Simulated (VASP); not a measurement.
Wanted: the native input for a VASP 6.6.1 run.

| Property | Result |
| --- | --- |
| Task | relaxation of cell and atoms |
| Functional | LDA |
| Potentials or basis | VASP PAW LDA potentials, release 64 (B, As) |
| Cutoff | 500 eV |
| k mesh | 8 × 8 × 8 |
| Occupations | gaussian, width 0.01 eV |
| Spin | no spin polarisation |
| Dipole correction | no |
| Further INCAR settings | ALGO = Normal; EDIFF = 1e-07; IBRION = 2; EDIFFG = -0.002; NSW = 80; ISIF = 3 |

The structure of BAs lies in POSCAR:

```
BAs
1.0
    0.0000000000      2.3900000000      2.3900000000
    2.3900000000      0.0000000000      2.3900000000
    2.3900000000      2.3900000000      0.0000000000
B As
1 1
Direct
    0.0000000000      0.0000000000      0.0000000000
    0.2500000000      0.2500000000      0.2500000000
```

The input as run:

INCAR

```
SYSTEM = BAs
ALGO = Normal
EDIFF = 1E-7
EDIFFG = -0.002
ENCUT = 500
GGA = CA
GGA_COMPAT = .FALSE.
IBRION = 2
ISIF = 3
ISMEAR = 0
LASPH = .TRUE.
LCHARG = .FALSE.
LREAL = .FALSE.
LWAVE = .FALSE.
NELM = 120
NELMIN = 4
NSW = 80
PREC = Accurate
SIGMA = 0.01
```

KPOINTS

```
k-points
0
G
  8 8 8
  0 0 0
```

Potentials or basis: VASP PAW LDA potentials, release 64 (B, As).

The run is started by

```bash
$ cat potpaw_LDA.64/B/POTCAR potpaw_LDA.64/As/POTCAR > POTCAR
$ mpirun -np 1 vasp_std > vasp.out
```

Results of the run:

```json
{"Relaxed volume": "13.33 Å³/atom", "Relaxed cell": "a = 3.353 Å, b = 3.353 Å, c = 3.353 Å, α = 60.00°, β = 60.00°, γ = 60.00°", "Space group after relaxing (to 0.1 Å)": "F-43m (No. 216)", "Energy gained by relaxing": "3.4 meV/atom", "Ionic steps": "3", "Pressure after relaxing": "0.0 GPa", "Band gap on the k mesh": "1.12 eV (least direct gap 3.28 eV)"}
```

It took 18 s on 1 thread of Intel(R) Xeon(R) Processor (Emerald Rapids), on a shared host, peak memory 0.15 GiB.
